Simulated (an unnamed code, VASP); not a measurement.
Two plane-wave programs on Ge

Contents of INCAR:

```
SYSTEM = Ge
PREC     = Accurate       ! precision mode
ENCUT    = 600            ! plane-wave cutoff, eV
EDIFF    = 1E-6           ! SCF threshold, eV
ISMEAR   = 0              ! smearing method
SIGMA    = 0.1            ! smearing width, eV
LREAL    = .False.        ! projectors in reciprocal space
LASPH    = .True.         ! aspherical terms in the spheres
NELM     = 60             ! most SCF steps
ALGO     = Normal         ! electronic algorithm
ISIF     = 3              ! what is computed and relaxed
LWAVE    = .False.        ! write WAVECAR
LCHARG   = .False.        ! write CHGCAR
GGA      = PE             ! functional
IBRION   = 2              ! ionic algorithm
NSW      = 90             ! ionic steps
EDIFFG   = -0.04          ! ionic threshold
```

KPOINTS

```
regular mesh
0
Gamma
  6 6 2
  0 0 0
```

File POSCAR:

```
Ge
1.0
    2.9962801600     -1.9803119734      0.0000000000
    2.9962801600      1.9803119734      0.0000000000
    0.0000000000      0.0000000000      8.0781860689
Ge
4
Direct
    0.8500000000      0.1500000000      0.1170000000
    0.6500000000      0.3500000000      0.6170000000
    0.1500000000      0.8500000000      0.8830000000
    0.3500000000      0.6500000000      0.3830000000
```

Input for the unnamed code:

```yaml
crystal:
  lattice:
    - [2.99628016, -1.9803119734, 0.0]
    - [2.99628016, 1.9803119734, 0.0]
    - [0.0, 0.0, 8.0781860689]
  atoms:
    - { symbol: Ge, position: [0.85, 0.15, 0.117] }
    - { symbol: Ge, position: [0.65, 0.35, 0.617] }
    - { symbol: Ge, position: [0.15, 0.85, 0.883] }
    - { symbol: Ge, position: [0.35, 0.65, 0.383] }
basis:
  ecutwfc: 420
kpoints:
  mp_grid: { grid: [6, 6, 2] }
hamiltonian:
  xc: pbe
scf:
  occupations: { method: gaussian, width: 0.1 }
  lower_state_search: "off"
output:
  forces: true
  stress: true
  eigenvalues: true
relax:
  adjacent_minimum: "off"
  f_tol: 0.04
  max_steps: 70
  cell: { stress_tol: 0.4 }
```

Alike in both runs: task relaxation of cell and atoms; functional PBE; k mesh 6 × 6 × 2; occupations gaussian, width 0.1 eV; no spin polarisation.

|  | VASP | unnamed code |
| --- | --- | --- |
| version | VASP 6.6.1 | unnamed code |
| potentials or method | VASP PAW PBE potentials, release 64 (Ge_d), cutoff 600 eV | scalar-relativistic, plane waves, PAW |
| valence electrons in the cell | 56 | 56 |

```tsv
	VASP	unnamed code	unnamed code less VASP
gap on the k mesh at the Fermi level, each at its own relaxed structure (eV)	none	none	-
relaxed volume (Å³/atom)	19.40	19.41	+0.010
relaxed length of the cell vector where the two differ most in proportion (Å)	7.805	7.796	-0.0083
```

A gap of «none» marks a metal or a gap that the smearing closes.

The k mesh is coarse, so the values compare programs but aren't converged. Noted on VASP's run: the volume moved by over 15 %.
